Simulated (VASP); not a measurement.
# MgReP3 (R-3m) in VASP: single point with PBE

Aim: the single point of MgReP3 with PBE.

All numbers are computed with VASP 6.6.1; they aren't measurements. Logs are shortened: lines on timing, memory, paths and dates and some standing lists are left out, and cuts for length are marked.

## (1) The cell of the first run

Symmetry: R-3m, No. 166, trigonal system. The conventional cell has a = 5.523 Å, b = 5.523 Å, c = 10.654 Å, α = 90.00°, β = 90.00°, γ = 120.00°. Within 3.7 Å of Mg (site symmetry -3m) lie 6 P at 2.76 Å and 6 Re at 3.65 Å. Re (site symmetry -3m) has 6 P at 2.39 Å within 3.2 Å. Within 3.2 Å of P (site symmetry 2/m) lie 2 Re at 2.39 Å and 4 P at 2.76 Å and 2 Mg at 2.76 Å.

The cell was generated, and may not be a known phase.

## (2) Single point, PBE

INCAR

```
ALGO = Normal
EDIFF = 1E-6
ENCUT = 600
GGA = PE
GGA_COMPAT = False
ISIF = 2
ISMEAR = 0
LASPH = True
LCHARG = True
LELF = True
LREAL = False
LVHAR = True
LWAVE = False
NBANDS = 20
NELM = 120
PREC = Accurate
SIGMA = 0.2
```

KPOINTS

```
k-points
0
Gamma
  4 4 4
```

POSCAR

```
MgReP3
1.0
    2.7615352268      1.5943731066      3.5514991798
   -2.7615352268      1.5943731066      3.5514991798
    0.0000000000     -3.1887462131      3.5514991798
Mg Re P
1 1 3
Direct
    0.5000000000      0.5000000000      0.5000000000
    0.0000000000      0.0000000000      0.0000000000
    0.0000000000      0.0000000000      0.5000000000
    0.5000000000      0.0000000000      0.0000000000
    0.0000000000      0.5000000000      0.0000000000
```

Potentials or basis: VASP PAW PBE potentials, release 64 (Mg, Re, P).

Launch:

```bash
$ cat potpaw_PBE.64/Mg/POTCAR potpaw_PBE.64/Re/POTCAR potpaw_PBE.64/P/POTCAR > POTCAR
$ mpirun -np 1 vasp_std > vasp.out
```

OUTCAR:

```text
EDIFF = 1E-6
   ENCUT = 600
   GGA = PE
   ISIF = 2
   ISMEAR = 0
   LASPH = True
   LREAL = False
   NELM = 120
   PREC = Accurate

 ion  position               nearest neighbor table
   1  0.500  0.500  0.500-   4 2.76   5 2.76   4 2.76   5 2.76   3 2.76   3 2.76
   2  0.000  0.000  0.000-   3 2.39   3 2.39   5 2.39   4 2.39   5 2.39   4 2.39
   3  0.000  0.000  0.500-   2 2.39   2 2.39   4 2.76   5 2.76   5 2.76   4 2.76   1 2.76   1 2.76

   4  0.500  0.000  0.000-   2 2.39   2 2.39   3 2.76   1 2.76   1 2.76   3 2.76   5 2.76   5 2.76

   5  0.000  0.500  0.000-   2 2.39   2 2.39   3 2.76   1 2.76   3 2.76   1 2.76   4 2.76   4 2.76

  LATTYP: Found a trigonal (rhomboedric) cell.
 ALAT       =     4.7729706511
 COS(alpha) =     0.3304952802

  Lattice vectors:

 A1 = (   2.7615352268,   1.5943731066,   3.5514991798)
 A2 = (  -2.7615352268,   1.5943731066,   3.5514991798)
 A3 = (   0.0000000000,  -3.1887462131,   3.5514991798)

Analysis of symmetry for initial positions (statically):
=====================================================================
 Subroutine PRICEL returns:
 Original cell was already a primitive cell.

 Routine SETGRP: Setting up the symmetry group for a
 trigonal (rhombohedral) supercell.

 Subroutine GETGRP returns: Found 12 space group operations
 (whereof 12 operations were pure point group operations)
 out of a pool of 12 trial point group operations.

The static configuration has the point symmetry D_3d.

Analysis of symmetry for dynamics (positions and initial velocities):
=====================================================================
 Subroutine PRICEL returns:
 Original cell was already a primitive cell.

 Routine SETGRP: Setting up the symmetry group for a
 trigonal (rhombohedral) supercell.

 Subroutine GETGRP returns: Found 12 space group operations
 (whereof 12 operations were pure point group operations)
 out of a pool of 12 trial point group operations.

The dynamic configuration has the point symmetry D_3d.

 Subroutine INISYM returns: Found 12 space group operations
 (whereof 12 operations are pure point group operations),
 and found     1 'primitive' translations

----------------------------------------------------------------------------------------

                                     Primitive cell

  volume of cell :      93.8217

  direct lattice vectors                    reciprocal lattice vectors
     2.761535227  1.594373107  3.551499180     0.181058708  0.104534294  0.093857077
    -2.761535227  1.594373107  3.551499180    -0.181058708  0.104534294  0.093857077
     0.000000000 -3.188746213  3.551499180     0.000000000 -0.209068587  0.093857077

  length of vectors
     4.772970651  4.772970651  4.772970651     0.229169861  0.229169861  0.229169861

  position of ions in fractional coordinates (direct lattice)
     0.500000000  0.500000000  0.500000000
     0.000000000  0.000000000  0.000000000
     0.000000000  0.000000000  0.500000000
     0.500000000  0.000000000  0.000000000
     0.000000000  0.500000000  0.000000000

  ion indices of the primitive-cell ions
   primitive index   ion index
                 1           1
                 2           2
                 3           3
                 4           4
                 5           5

----------------------------------------------------------------------------------------

 KPOINTS: k-points

Automatic generation of k-mesh.
 Grid dimensions read from file:
 generate k-points for:    4    4    4

 Generating k-lattice:

  Cartesian coordinates                     Fractional coordinates (reciprocal lattice)
     0.045264677  0.026133573  0.023464269     0.250000000  0.000000000  0.000000000
    -0.045264677  0.026133573  0.023464269     0.000000000  0.250000000  0.000000000
     0.000000000 -0.052267147  0.023464269     0.000000000  0.000000000  0.250000000

  Length of vectors
     0.057292465  0.057292465  0.057292465

  Shift w.r.t. Gamma in fractional coordinates (k-lattice)
     0.000000000  0.000000000  0.000000000

 Subroutine IBZKPT returns following result:
 ===========================================

 Found     13 irreducible k-points:

 Following reciprocal coordinates:
            Coordinates               Weight
  0.000000  0.000000  0.000000      1.000000
  0.250000  0.000000 -0.000000      6.000000
  0.500000  0.000000 -0.000000      3.000000
  0.250000  0.250000 -0.000000      6.000000
  0.500000  0.250000 -0.000000     12.000000
 -0.250000  0.250000  0.000000      6.000000
  0.500000  0.500000 -0.000000      3.000000
  0.250000  0.250000  0.250000      2.000000
  0.500000  0.250000  0.250000      6.000000
 -0.250000  0.250000  0.250000      6.000000
  0.500000  0.500000  0.250000      6.000000
 -0.250000  0.500000  0.250000      6.000000
  0.500000  0.500000  0.500000      1.000000
   k-points           NKPTS =     13   k-points in BZ     NKDIM =     13   number of bands    NBANDS=     20
   number of dos      NEDOS =    301   number of ions     NIONS =      5
   total plane-waves  NPLWV =  64000
   dimension x,y,z NGX =    40 NGY =   40 NGZ =   40
   dimension x,y,z NGXF=    80 NGYF=   80 NGZF=   80
   ions per type =               1   1   3
   NGX,Y,Z   is equivalent  to a cutoff of  13.93, 13.93, 13.93 a.u.
   NGXF,Y,Z  is equivalent  to a cutoff of  27.86, 27.86, 27.86 a.u.
 SYSTEM =  unknown system
   PREC   = accura    normal or accurate (medium, high low for compatibility)
   ISTART =      0    job   : 0-new  1-cont  2-samecut
   ICHARG =      2    charge: 1-file 2-atom 10-const
   ISPIN  =      1    spin polarized calculation?
   LNONCOLLINEAR =      F non collinear calculations
   LSORBIT =      F    spin-orbit coupling
   LASPH  =      T    aspherical Exc in radial PAW
   ENCUT  =  600.0 eV  44.10 Ry    6.64 a.u.   9.53  9.53  9.53*2*pi/ulx,y,z
   NELM   =    120;   NELMIN=  2; NELMDL= -5     # of ELM steps
   EDIFF  = 0.1E-05   stopping-criterion for ELM
   LREAL  =      F    real-space projection
   EDIFFG = 0.1E-04   stopping-criterion for IOM
   NSW    =      0    number of steps for IOM
   IBRION =     -1    ionic relax: 0-MD 1-quasi-New 2-CG
   NFREE  =      0    steps in history (QN), initial steepest desc. (CG)
   ISIF   =      2    stress and relaxation
   ISYM   =      2    0-nonsym 1-usesym 2-fastsym
   POTIM  = 0.5000    time-step for ionic-motion
   TEBEG  =    0.0;   TEEND  =   0.0 temperature during run
   PSTRESS=    0.0 pullay stress
   NELECT =      24.0000    total number of electrons
   NUPDOWN=      -1.0000    fix difference up-down
   EMIN   =  10.00;   EMAX   =-10.00  energy-range for DOS
   EFERMI =   0.00;   METHOD = LEGACY
   ISMEAR =     0;   SIGMA  =   0.20  broadening in eV -4-tet -1-fermi 0-gaus
   EFERMI_NEDOS =   21; number of points for ismear=-14 and -15
   IALGO  =     38    algorithm
   IMIX   =      4    mixing-type and parameters
     AMIX     =   0.40;   BMIX     =  1.00
     AMIX_MAG =   1.60;   BMIX_MAG =  1.00
  volume/ion in A,a.u.               =      18.76       126.63
  Fermi-wavevector in a.u.,A,eV,Ry     =   1.039228  1.963856 14.694215  1.079994
  Thomas-Fermi vector in A             =   2.173748
   LORBIT       =      0    0 simple, 1 ext, 2 COOP (PROOUT), +10 PAW based schemes
   GGA     = PE    functional components
   LHFCALC =     F    Hartree Fock is set to
   AEXX    =    0.0000 exact exchange contribution
   IVDW    =     0    specifies the selected vdW correction
   LEPSILON=     F    determine dielectric tensor
   LRPA    =     F    only Hartree local field effects (RPA)
 non-spin polarized calculation
 Gauss-broadening in eV      SIGMA  =   0.20
  energy-cutoff  :      600.00
  volume of cell :       93.82
 maximum number of plane-waves:      3148
 NGX is ok and might be reduce to    40

 number of electron      24.0000001 magnetization

 Free energy of the ion-electron system (eV)
  ---------------------------------------------------
  ext. energy  EPLUGINS =         0.00000000
  ---------------------------------------------------
  free energy    TOTEN  =       -28.35778670 eV

  energy without entropy =      -28.23547151  energy(sigma->0) =      -28.29662911

 E-fermi :   6.0710     XC(G=0): -10.1342

 val. band max:        6.0675137785   @ k =   0.5000   0.2500  -0.0000
 cond. band min:       6.0960578113   @ k =  -0.2500   0.2500   0.2500
 fundamental gap:      0.0285440327
 Fermi energy:         6.0709767448

 k-point     1 :       0.0000    0.0000    0.0000
  band No.  band energies     occupation
      1      -8.0194      2.00000
      2      -4.0015      2.00000
      3      -4.0015      2.00000
      4      -0.3170      2.00000
      5       1.0533      2.00000
      6       1.0533      2.00000
[... 12 lines left out ...]
     19       9.3956      0.00000
     20      10.4547      0.00000

 k-point     2 :       0.2500    0.0000   -0.0000
  band No.  band energies     occupation
      1      -7.6495      2.00000
      2      -4.5845      2.00000
      3      -4.0793      2.00000
      4       0.1039      2.00000
      5       0.5157      2.00000
      6       1.5091      2.00000
[... 12 lines left out ...]
     19       9.7810      0.00000
     20      10.6057      0.00000

 k-point     3 :       0.5000    0.0000   -0.0000
  band No.  band energies     occupation
      1      -7.0809      2.00000
      2      -5.3438      2.00000
      3      -4.1529      2.00000
      4       0.2695      2.00000
      5       0.3057      2.00000
      6       2.2316      2.00000
[... 12 lines left out ...]
     19       9.5046      0.00000
     20      11.3040      0.00000

 k-point     4 :       0.2500    0.2500   -0.0000
  band No.  band energies     occupation
      1      -7.4536      2.00000
      2      -4.6311      2.00000
      3      -3.8386      2.00000
      4      -0.7119      2.00000
      5       0.8410      2.00000
      6       1.0016      2.00000
[... 12 lines left out ...]
     19      10.6102      0.00000
     20      10.6170      0.00000

 k-point     5 :       0.5000    0.2500   -0.0000
  band No.  band energies     occupation
      1      -6.7742      2.00000
      2      -5.4107      2.00000
      3      -4.0975      2.00000
      4      -0.1685      2.00000
      5       0.5625      2.00000
      6       0.8719      2.00000
[... 12 lines left out ...]
     19      10.3727      0.00000
     20      11.4251      0.00000

 k-point     6 :      -0.2500    0.2500    0.0000
  band No.  band energies     occupation
      1      -7.1088      2.00000
      2      -5.2562      2.00000
      3      -4.2114      2.00000
      4       0.3227      2.00000
      5       0.6024      2.00000
      6       2.0673      2.00000
[... 12 lines left out ...]
     19      10.3252      0.00000
     20      10.6324      0.00000

 k-point     7 :       0.5000    0.5000   -0.0000
  band No.  band energies     occupation
      1      -6.0700      2.00000
      2      -6.0144      2.00000
      3      -3.6524      2.00000
      4      -1.2412      2.00000
      5       0.1265      2.00000
      6       0.8057      2.00000
[... 12 lines left out ...]
     19      10.0206      0.00000
     20      12.5908      0.00000

 k-point     8 :       0.2500    0.2500    0.2500
  band No.  band energies     occupation
      1      -7.4930      2.00000
      2      -3.6746      2.00000
      3      -3.6746      2.00000
      4      -1.3823      2.00000
      5       0.3025      2.00000
      6       0.3025      2.00000
[... 12 lines left out ...]
     19      10.7002      0.00000
     20      12.0019      0.00000

 k-point     9 :       0.5000    0.2500    0.2500
  band No.  band energies     occupation
      1      -6.9398      2.00000
      2      -4.6598      2.00000
      3      -3.7799      2.00000
      4      -0.7358      2.00000
      5       0.0719      2.00000
      6       0.6035      2.00000
[... 12 lines left out ...]
     19      11.3284      0.00000
     20      12.6283      0.00000

 k-point    10 :      -0.2500    0.2500    0.2500
  band No.  band energies     occupation
      1      -6.7513      2.00000
      2      -5.5229      2.00000
      3      -3.9278      2.00000
      4      -0.6329      2.00000
      5       1.0659      2.00000
      6       1.3337      2.00000
[... 12 lines left out ...]
     19      10.7313      0.00000
     20      10.7413      0.00000

 k-point    11 :       0.5000    0.5000    0.2500
  band No.  band energies     occupation
      1      -6.6120      2.00000
      2      -4.8143      2.00000
      3      -3.4743      2.00000
      4      -1.3617      2.00000
      5      -0.0817      2.00000
      6       0.3864      2.00000
[... 12 lines left out ...]
     19      11.6714      0.00000
     20      12.1658      0.00000

 k-point    12 :      -0.2500    0.5000    0.2500
  band No.  band energies     occupation
      1      -6.0643      2.00000
      2      -5.9530      2.00000
      3      -3.9730      2.00000
      4      -0.4335      2.00000
      5       0.6017      2.00000
      6       0.6954      2.00000
[... 12 lines left out ...]
     19      11.7461      0.00000
     20      11.8696      0.00000

 k-point    13 :       0.5000    0.5000    0.5000
  band No.  band energies     occupation
      1      -6.7524      2.00000
      2      -3.2491      2.00000
      3      -3.2491      2.00000
      4      -2.4751      2.00000
      5      -0.3555      2.00000
      6      -0.2318      2.00000
[... 12 lines left out ...]
     19      11.3930      0.00000
     20      11.4688      0.00000

------------------------ aborting loop because EDIFF is reached ----------------------------------------

  FORCE on cell =-STRESS in cart. coord.  units (eV):
  Direction    XX          YY          ZZ          XY          YZ          ZX
  --------------------------------------------------------------------------------------
  -------------------------------------------------------------------------------------
  Total        0.0839436      0.0839436      0.8471576      0.0000000      0.0000000      0.0000000
  in kB        1.4334902      1.4334902     14.4667597      0.0000000      0.0000000      0.0000000
  external PRESSURE =       5.7779133 kB  Pullay stress =       0.0000000 kB

 VOLUME and BASIS-vectors are now :
 -----------------------------------------------------------------------------
  energy-cutoff  :      600.00
  volume of cell :       93.82
      direct lattice vectors                 reciprocal lattice vectors
     2.761535227  1.594373107  3.551499180     0.181058708  0.104534294  0.093857077
    -2.761535227  1.594373107  3.551499180    -0.181058708  0.104534294  0.093857077
     0.000000000 -3.188746213  3.551499180     0.000000000 -0.209068587  0.093857077

 POSITION                                       TOTAL-FORCE (eV/Angst)
 -----------------------------------------------------------------------------------
      0.00000      0.00000      5.32725         0.000000     -0.000000      0.000000
      0.00000      0.00000      0.00000         0.000000      0.000000     -0.000000
      0.00000     -1.59437      1.77575        -0.000000      0.000000     -0.000000
      1.38077      0.79719      1.77575         0.000000      0.000000      0.000000
     -1.38077      0.79719      1.77575        -0.000000      0.000000     -0.000000
 -----------------------------------------------------------------------------------
    total drift:                               -0.000000      0.000000      0.000000

  FREE ENERGIE OF THE ION-ELECTRON SYSTEM (eV)
  ---------------------------------------------------
  free  energy   TOTEN  =       -28.3577866976 eV

  energy  without entropy=      -28.2354715141  energy(sigma->0) =      -28.29662911
```

Run time: 42 s. Hardware: 1 thread of Intel Xeon 8481C, shared host; peak memory 0.26 GiB.

Results:

```yaml
Free_energy: -28.3578 eV
Pressure: 0.6 GPa
Band_gap_on_the_k_mesh: zero (bands 12 and 13 overlap by 0.74 eV)
```

Stress tensor (GPa, compression positive):
```
0.14 0.00 0.00
0.00 0.14 0.00
0.00 0.00 1.45
```

Levels at points of the mesh, in eV from the Fermi level:
```csv
k point,band 10,band 11,band 12,band 13,band 14,band 15
"(0.00, 0.00, 0.00)",-2.19,-1.57,-1.57,0.50,0.50,0.57
"(0.50, 0.00, 0.00)",-2.49,-2.07,-1.84,0.16,0.20,1.33
"(0.50, 0.50, 0.00)",-2.22,-1.62,-0.27,0.51,0.80,2.04
"(0.50, 0.50, 0.50)",-0.85,0.68,0.70,0.70,2.56,2.86
```

Caveat: spin-orbit coupling is left out, which moves the levels of the heavy elements.

The gap in the log of VASP goes by the Fermi energy; the results here count the filled bands.